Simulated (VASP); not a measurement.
# Sn3Bi2O3 (P-3m1) in VASP: notebook

Sn3Bi2O3 is run at these levels: PBE; tasks: single point.

All numbers are computed with VASP 6.6.1; they aren't measurements. Logs are shortened: lines on timing, memory, paths and dates and some standing lists are left out, and cuts for length are marked.

### 1 The cell of the first run

Symmetry: P-3m1, No. 164, trigonal system. Conventional cell: a = 3.596 Å, b = 3.596 Å, c = 15.675 Å, α = 90.00°, β = 90.00°, γ = 120.00°. Within 3.4 Å of Sn (site symmetry 3m) lie 1 O at 2.54 Å and 3 Sn at 3.35 Å. Sn (site symmetry -3m) has 12 Sn at 3.35 to 3.60 Å within 4.4 Å. Bi (site symmetry 3m) has 6 O at 2.34 to 2.61 Å within 3.1 Å. O (site symmetry 3m) has 3 Bi at 2.34 Å and 1 Sn at 2.54 Å within 3.1 Å. O (site symmetry -3m) has 6 Bi at 2.61 Å and 6 O at 3.38 Å within 3.4 Å.

### 2 Single point, PBE

Contents of INCAR:

```
SYSTEM = Sn3Bi2O3
PREC = Accurate ; ENCUT = 600
EDIFF = 1E-6 ; ISMEAR = 0
SIGMA = 0.1 ; LREAL = .False.
LASPH = .True. ; NELM = 120
ALGO = Normal ; ISIF = 2
LWAVE = .False. ; LCHARG = .True.
GGA = PE ; LELF = .True.
LVHAR = .True. ; NBANDS = 55
GGA_COMPAT = .False.
```

Contents of KPOINTS:

```
regular mesh
0
Gamma
  12 12 2
  0 0 0
```

Contents of POSCAR:

```
Sn3Bi2O3
1.0
    3.5956723260      0.0000000000      0.0000000000
   -1.7978361630      3.1139435780      0.0000000000
    0.0000000000      0.0000000000     15.6750847964
Sn Bi O
3 2 3
Direct
    0.6666666667      0.3333333333      0.3323143662
    0.3333333333      0.6666666667      0.6676856338
    0.0000000000      0.0000000000      0.5000000000
    0.3333333333      0.6666666667      0.1006938976
    0.6666666667      0.3333333333      0.8993061024
    0.6666666667      0.3333333333      0.1701828236
    0.3333333333      0.6666666667      0.8298171764
    0.0000000000      0.0000000000      0.0000000000
```

Potentials or basis: VASP PAW PBE potentials, release 64 (Sn_d, Bi_d, O).

Command:

```console
cat potpaw_PBE.64/Sn_d/POTCAR potpaw_PBE.64/Bi_d/POTCAR potpaw_PBE.64/O/POTCAR > POTCAR
mpirun -np 1 vasp_std > vasp.out
```

OUTCAR:

```text
SYSTEM = Sn3Bi2O3
   PREC = Accurate
   ENCUT = 600
   EDIFF = 1E-6
   ISMEAR = 0
   LREAL = .False.
   LASPH = .True.
   NELM = 120
   ISIF = 2
   GGA = PE

 ion  position               nearest neighbor table
   1  0.667  0.333  0.332-   6 2.54   3 3.35   3 3.35   3 3.35
   2  0.333  0.667  0.668-   7 2.54   3 3.35   3 3.35   3 3.35
   3  0.000  0.000  0.500-   1 3.35   2 3.35   2 3.35   1 3.35   1 3.35   2 3.35
   4  0.333  0.667  0.101-   6 2.34   6 2.34   6 2.34   8 2.61   8 2.61   8 2.61   5 3.78   5 3.78
                             5 3.78
   5  0.667  0.333  0.899-   7 2.34   7 2.34   7 2.34   8 2.61   8 2.61   8 2.61   4 3.78   4 3.78
                             4 3.78
   6  0.667  0.333  0.170-   4 2.34   4 2.34   4 2.34   1 2.54
   7  0.333  0.667  0.830-   5 2.34   5 2.34   5 2.34   2 2.54
   8  0.000  0.000  0.000-   4 2.61   5 2.61   4 2.61   5 2.61   5 2.61   4 2.61

  LATTYP: Found a hexagonal cell.
 ALAT       =     3.5956723260
 C/A-ratio  =     4.3594308311

  Lattice vectors:

 A1 = (   3.5956723260,   0.0000000000,   0.0000000000)
 A2 = (  -1.7978361630,   3.1139435780,   0.0000000000)
 A3 = (   0.0000000000,   0.0000000000,  15.6750847964)

Analysis of symmetry for initial positions (statically):
=====================================================================
 Subroutine PRICEL returns:
 Original cell was already a primitive cell.

 Routine SETGRP: Setting up the symmetry group for a
 hexagonal supercell.

 Subroutine GETGRP returns: Found 12 space group operations
 (whereof 12 operations were pure point group operations)
 out of a pool of 24 trial point group operations.

The static configuration has the point symmetry D_3d.

Analysis of symmetry for dynamics (positions and initial velocities):
=====================================================================
 Subroutine PRICEL returns:
 Original cell was already a primitive cell.

 Routine SETGRP: Setting up the symmetry group for a
 hexagonal supercell.

 Subroutine GETGRP returns: Found 12 space group operations
 (whereof 12 operations were pure point group operations)
 out of a pool of 24 trial point group operations.

The dynamic configuration has the point symmetry D_3d.

 Subroutine INISYM returns: Found 12 space group operations
 (whereof 12 operations are pure point group operations),
 and found     1 'primitive' translations

----------------------------------------------------------------------------------------

                                     Primitive cell

  volume of cell :     175.5095
[... 109 lines left out ...]
   POTIM  = 0.5000    time-step for ionic-motion
   TEBEG  =    0.0;   TEEND  =   0.0 temperature during run
   PSTRESS=    0.0 pullay stress
   NELECT =      90.0000    total number of electrons
   NUPDOWN=      -1.0000    fix difference up-down
   EMIN   =  10.00;   EMAX   =-10.00  energy-range for DOS
   EFERMI =   0.00;   METHOD = LEGACY
   ISMEAR =     0;   SIGMA  =   0.10  broadening in eV -4-tet -1-fermi 0-gaus
   EFERMI_NEDOS =   21; number of points for ismear=-14 and -15
   IALGO  =     38    algorithm
   IMIX   =      4    mixing-type and parameters
     AMIX     =   0.40;   BMIX     =  1.00
     AMIX_MAG =   1.60;   BMIX_MAG =  1.00
  volume/ion in A,a.u.               =      21.94       148.05
  Fermi-wavevector in a.u.,A,eV,Ry     =   1.310354  2.476211 23.361591  1.717029
  Thomas-Fermi vector in A             =   2.440890
   LORBIT       =      0    0 simple, 1 ext, 2 COOP (PROOUT), +10 PAW based schemes
   GGA     = PE    functional components
   LHFCALC =     F    Hartree Fock is set to
   AEXX    =    0.0000 exact exchange contribution
   IVDW    =     0    specifies the selected vdW correction
   LEPSILON=     F    determine dielectric tensor
   LRPA    =     F    only Hartree local field effects (RPA)
 non-spin polarized calculation
 Gauss-broadening in eV      SIGMA  =   0.10
  energy-cutoff  :      600.00
  volume of cell :      175.51
 maximum number of plane-waves:      5916
 NGX is ok and might be reduce to    30
   NGX = 15   NGY = 15   NGZ = 63

 number of electron      89.9999990 magnetization

 Free energy of the ion-electron system (eV)
  ---------------------------------------------------
  ext. energy  EPLUGINS =         0.00000000
  ---------------------------------------------------
  free energy    TOTEN  =       -38.75079770 eV

  energy without entropy =      -38.72769499  energy(sigma->0) =      -38.73924634

 E-fermi :   7.0690     XC(G=0): -10.0984

 val. band max:        7.0651717234   @ k =   0.1667   0.0000   0.5000
 cond. band min:       7.0802615370   @ k =   0.3333   0.0833   0.0000
 fundamental gap:      0.0150898136
 Fermi energy:         7.0690499823

 k-point     1 :       0.0000    0.0000    0.0000
  band No.  band energies     occupation
      1     -16.8173      2.00000
      2     -16.8117      2.00000
      3     -16.7978      2.00000
      4     -16.7978      2.00000
      5     -16.7938      2.00000
      6     -16.7938      2.00000
[... 1381 lines left out ...]
     54      10.9375      0.00000
     55      11.5902      0.00000

 [... further k-points ...]

------------------------ aborting loop because EDIFF is reached ----------------------------------------

  FORCE on cell =-STRESS in cart. coord.  units (eV):
  Direction    XX          YY          ZZ          XY          YZ          ZX
  --------------------------------------------------------------------------------------
  -------------------------------------------------------------------------------------
  Total       -0.0070822     -0.0070822     -0.0466676      0.0000000      0.0000000      0.0000000
  in kB       -0.0646516     -0.0646516     -0.4260151      0.0000000      0.0000000      0.0000000
  external PRESSURE =      -0.1851061 kB  Pullay stress =       0.0000000 kB

 VOLUME and BASIS-vectors are now :
 -----------------------------------------------------------------------------
  energy-cutoff  :      600.00
  volume of cell :      175.51
      direct lattice vectors                 reciprocal lattice vectors
     3.595672326  0.000000000  0.000000000     0.278112105  0.160568099  0.000000000
    -1.797836163  3.113943578  0.000000000     0.000000000  0.321136198  0.000000000
     0.000000000  0.000000000 15.675084796     0.000000000  0.000000000  0.063795508

 POSITION                                       TOTAL-FORCE (eV/Angst)
 -----------------------------------------------------------------------------------
      1.79784      1.03798      5.20906        -0.000000      0.000000     -0.000714
     -0.00000      2.07596     10.46603         0.000000     -0.000000      0.000714
      0.00000      0.00000      7.83754         0.000000      0.000000      0.000000
     -0.00000      2.07596      1.57839        -0.000000     -0.000000     -0.017901
      1.79784      1.03798     14.09670        -0.000000      0.000000      0.017901
      1.79784      1.03798      2.66763        -0.000000     -0.000000      0.024834
     -0.00000      2.07596     13.00745         0.000000      0.000000     -0.024834
      0.00000      0.00000      0.00000         0.000000      0.000000      0.000000
 -----------------------------------------------------------------------------------
    total drift:                                0.000000      0.000000      0.000000

  FREE ENERGIE OF THE ION-ELECTRON SYSTEM (eV)
  ---------------------------------------------------
  free  energy   TOTEN  =       -38.7507976964 eV

  energy  without entropy=      -38.7276949934  energy(sigma->0) =      -38.73924634
```

OSZICAR:

```text
N       E                     dE             d eps       ncg     rms          rms(c)
DAV:   1     0.123605890883E+04    0.12361E+04   -0.47267E+04  4458   0.254E+03
DAV:   2     0.200314290324E+03   -0.10357E+04   -0.10059E+04  4228   0.735E+02
DAV:   3    -0.231912542238E+02   -0.22351E+03   -0.21530E+03  4790   0.265E+02
DAV:   4    -0.439237922797E+02   -0.20733E+02   -0.20342E+02  4865   0.793E+01
DAV:   5    -0.447100436099E+02   -0.78625E+00   -0.78315E+00  5177   0.158E+01    0.144E+01
DAV:   6    -0.389894864120E+02    0.57206E+01   -0.27726E+01  6800   0.396E+01    0.667E+00
DAV:   7    -0.387893458826E+02    0.20014E+00   -0.52408E+00  4748   0.105E+01    0.309E+00
DAV:   8    -0.387809639323E+02    0.83820E-02   -0.97385E-01  5144   0.444E+00    0.175E+00
DAV:   9    -0.387559392150E+02    0.25025E-01   -0.18456E-01  5003   0.243E+00    0.574E-01
DAV:  10    -0.387504739252E+02    0.54653E-02   -0.25602E-02  5747   0.925E-01    0.266E-01
DAV:  11    -0.387504263776E+02    0.47548E-04   -0.69652E-03  4713   0.349E-01    0.116E-01
DAV:  12    -0.387508832242E+02   -0.45685E-03   -0.14960E-03  5127   0.254E-01    0.665E-02
DAV:  13    -0.387507999287E+02    0.83295E-04   -0.21633E-04  5585   0.108E-01    0.238E-02
DAV:  14    -0.387507965090E+02    0.34198E-05   -0.67817E-05  4733   0.441E-02    0.701E-03
DAV:  15    -0.387507978669E+02   -0.13579E-05   -0.58745E-06  4052   0.136E-02    0.319E-03
DAV:  16    -0.387507976964E+02    0.17054E-06   -0.95479E-07  2895   0.803E-03
   1 F= -.38750798E+02 E0= -.38739246E+02  d E =-.231027E-01
```

stdout:

```text
POSCAR found type information on POSCAR SnBiO
 POSCAR found :  3 types and       8 ions
 scaLAPACK will be used
 LDA part: xc-table for (Slater+PW92), standard interpolation
 POSCAR, INCAR and KPOINTS ok, starting setup
 FFT: planning ... GRIDC
 FFT: planning ... GRID_SOFT
 FFT: planning ... GRID
 WAVECAR not read
 entering main loop
```

Wall time 19 min (1 thread of Intel Xeon 8259CL, shared host); peak memory 0.57 GiB.

Results:

* Free energy: -38.7508 eV
* Pressure: 0.0 GPa
* Largest force: 0.025 eV/Å
* Band gap on the k mesh: zero (bands 45 and 46 overlap by 2.96 eV)

Forces in eV/Å, atoms in the order of the input:
```
Sn   0.000  0.000 -0.001
Sn   0.000  0.000  0.001
Sn   0.000  0.000  0.000
Bi   0.000  0.000 -0.018
Bi   0.000  0.000  0.018
O    0.000  0.000  0.025
O    0.000  0.000 -0.025
O    0.000  0.000  0.000
```

Caveat: spin-orbit coupling is left out, which moves the levels of the heavy elements.

### 3 Single point, PBE

This run uses another cell than the first one, of 40.16 Å³/atom.

Contents of INCAR:

```
ALGO = Fast
EDIFF = 1E-6
ENCUT = 520
GGA = PE
ISIF = 2
ISMEAR = 0
LASPH = T
LCHARG = F
LREAL = F
LWAVE = F
NBANDS = 55
NELM = 80
PREC = Accurate
SIGMA = 0.15
```

Contents of KPOINTS:

```
k-points
0
Gamma
  3 3 2
```

Contents of POSCAR:

```
Sn3Bi2O3
1.0
    6.0881201676     -0.0000000037      0.0000000000
   -3.0440600806      5.2724667282      0.0000000000
    0.0000000000      0.0000000000     10.0079938070
Sn Bi O
3 2 3
Direct
    0.5000000000      0.0000000000      0.0000000000
    0.0000000000      0.5000000000      0.0000000000
    0.5000000000      0.5000000000      0.0000000000
    0.3333333333      0.6666666667      0.3958372161
    0.6666666667      0.3333333333      0.6041627839
    0.5000000000      0.0000000000      0.5000000000
    0.0000000000      0.5000000000      0.5000000000
    0.5000000000      0.5000000000      0.5000000000
```

Potentials or basis: VASP PAW PBE potentials, release 64 (Sn_d, Bi_d, O).

Command:

```console
cat potpaw_PBE.64/Sn_d/POTCAR potpaw_PBE.64/Bi_d/POTCAR potpaw_PBE.64/O/POTCAR > POTCAR
mpirun -np 1 vasp_std > vasp.out
```

OUTCAR:

```text
EDIFF = 1E-6
   ENCUT = 520
   GGA = PE
   ISIF = 2
   ISMEAR = 0
   LASPH = T
   LREAL = F
   NELM = 80
   PREC = Accurate

 ion  position               nearest neighbor table
   1  0.500  0.000  0.000-   2 3.04   2 3.04   3 3.04   3 3.04
   2  0.000  0.500  0.000-   1 3.04   1 3.04   3 3.04   3 3.04
   3  0.500  0.500  0.000-   1 3.04   1 3.04   2 3.04   2 3.04
   4  0.333  0.667  0.396-   6 2.04   7 2.04   8 2.04
   5  0.667  0.333  0.604-   6 2.04   7 2.04   8 2.04
   6  0.500  0.000  0.500-   4 2.04   5 2.04
   7  0.000  0.500  0.500-   4 2.04   5 2.04
   8  0.500  0.500  0.500-   4 2.04   5 2.04

  LATTYP: Found a hexagonal cell.
 ALAT       =     6.0881201676
 C/A-ratio  =     1.6438561545

  Lattice vectors:

 A1 = (   6.0881201676,  -0.0000000037,   0.0000000000)
 A2 = (  -3.0440600806,   5.2724667282,   0.0000000000)
 A3 = (   0.0000000000,   0.0000000000,  10.0079938070)

Analysis of symmetry for initial positions (statically):
=====================================================================
[... 172 lines left out ...]
 Fermi energy:         1.2318519521

 k-point     1 :       0.0000    0.0000    0.0000
  band No.  band energies     occupation
      1     -21.4407      2.00000
      2     -21.4407      2.00000
      3     -21.1235      2.00000
      4     -21.1235      2.00000
      5     -20.9489      2.00000
      6     -20.9489      2.00000
[... 337 lines left out ...]
     54       5.4720      0.00000
     55       5.8916      0.00000

------------------------ aborting loop because EDIFF is reached ----------------------------------------

  FORCE on cell =-STRESS in cart. coord.  units (eV):
  Direction    XX          YY          ZZ          XY          YZ          ZX
  --------------------------------------------------------------------------------------
  -------------------------------------------------------------------------------------
  Total        0.7124826      0.7124826      1.2055667     -0.0000000      0.0000000      0.0000000
  in kB        3.5533728      3.5533728      6.0125366     -0.0000000      0.0000000      0.0000000
  external PRESSURE =       4.3730941 kB  Pullay stress =       0.0000000 kB

 VOLUME and BASIS-vectors are now :
 -----------------------------------------------------------------------------
  energy-cutoff  :      520.00
  volume of cell :      321.25
      direct lattice vectors                 reciprocal lattice vectors
     6.088120168 -0.000000004  0.000000000     0.164254314  0.094832272  0.000000000
    -3.044060081  5.272466728  0.000000000     0.000000000  0.189664544  0.000000000
     0.000000000  0.000000000 10.007993807     0.000000000  0.000000000  0.099920126

 POSITION                                       TOTAL-FORCE (eV/Angst)
 -----------------------------------------------------------------------------------
      3.04406     -0.00000      0.00000         0.000000     -0.000000      0.000000
     -1.52203      2.63623      0.00000         0.000000     -0.000000      0.000000
      1.52203      2.63623      0.00000         0.000000     -0.000000      0.000000
      0.00000      3.51498      3.96154        -0.000000      0.000000     -0.092725
      3.04406      1.75749      6.04646         0.000000      0.000000      0.092725
      3.04406     -0.00000      5.00400         0.000000     -0.000000      0.000000
     -1.52203      2.63623      5.00400         0.000000     -0.000000      0.000000
      1.52203      2.63623      5.00400         0.000000     -0.000000      0.000000
 -----------------------------------------------------------------------------------
    total drift:                               -0.000000      0.000000      0.000000

  FREE ENERGIE OF THE ION-ELECTRON SYSTEM (eV)
  ---------------------------------------------------
  free  energy   TOTEN  =       -36.1234732163 eV

  energy  without entropy=      -36.0279845566  energy(sigma->0) =      -36.07572889
```

stdout:

```text
POSCAR found type information on POSCAR SnBiO
 POSCAR found :  3 types and       8 ions
 scaLAPACK will be used
 LDA part: xc-table for (Slater+PW92), standard interpolation
 POSCAR, INCAR and KPOINTS ok, starting setup
 FFT: planning ... GRIDC
 FFT: planning ... GRID_SOFT
 FFT: planning ... GRID
 WAVECAR not read
 entering main loop
```

Wall time 3.5 min (1 thread of Oxide Virtual Turin-like, shared host); peak memory 0.44 GiB.

What came out:

* Free energy: -36.1235 eV
* Pressure: 0.4 GPa
* Largest force: 0.093 eV/Å
* Band gap on the k mesh: zero (bands 45 and 46 overlap by 0.62 eV)

Forces in eV/Å, atoms in the order of the input:
```
Sn   0.000  0.000  0.000
Sn   0.000  0.000  0.000
Sn   0.000  0.000  0.000
Bi   0.000  0.000 -0.093
Bi   0.000  0.000  0.093
O    0.000  0.000  0.000
O    0.000  0.000  0.000
O    0.000  0.000  0.000
```

Stress tensor (GPa, compression positive):
```
0.36 0.00 0.00
0.00 0.36 0.00
0.00 0.00 0.60
```

Levels at points of the mesh, in eV from the Fermi level:
```
           k point  band 44  band 45  band 46  band 47  band 48  band 49
(0.00, 0.00, 0.00)    -1.05    -0.87    -0.21     1.96     1.96     2.41
(0.00, 0.00, 0.50)    -1.05    -0.87    -0.59     1.75     1.75     3.39
```

Caveat: the k points lie up to 0.40 Å⁻¹ apart, too coarse for converged energies and pressures of a metal; spin-orbit coupling is left out, which moves the levels of the heavy elements.

The gap in the log of VASP goes by the Fermi energy; the results here count the filled bands.